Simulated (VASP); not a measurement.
SrO:

```
Sr O
1.0
     4.27003    0.00000    0.00000
    -2.13501    3.69795    0.00000
     0.00000    0.00000    5.14446
Sr O
2 2
Direct
  0.33333 0.66667 0.25000
  0.66667 0.33333 0.75000
  0.66667 0.33333 0.25000
  0.33333 0.66667 0.75000
```

Program: VASP 6.6.1. Alike in all runs: task single point; potentials or basis VASP PAW PBE potentials, release 64 (Sr_sv, O); no spin polarisation; cell as given; cutoff (eV) 520; smearing gaussian 0.01 eV.

Problem. Order these runs on this cell by their band gap on the k mesh, lowest first.
A. level r2SCANh; k mesh 6 × 6 × 4; grid for exact exchange (PRECFOCK) Normal; share of exact exchange 0.1
B. level r2SCAN; k mesh 12 × 12 × 6
C. level PBE0; k mesh 6 × 6 × 4; grid for exact exchange (PRECFOCK) Normal; share of exact exchange 0.25

Solution. B (3.02 eV), A (3.76 eV), C (4.69 eV).

A k mesh can miss the band edges.

Run times: 3 timed runs behind this (inputs of 4 atoms) took 11 to 36 min of wall time each, on 1 to 4 MPI ranks of Intel Xeon 6975P-C (Granite Rapids) or virtual AMD Turin. The hosts were shared, so the times are rough.
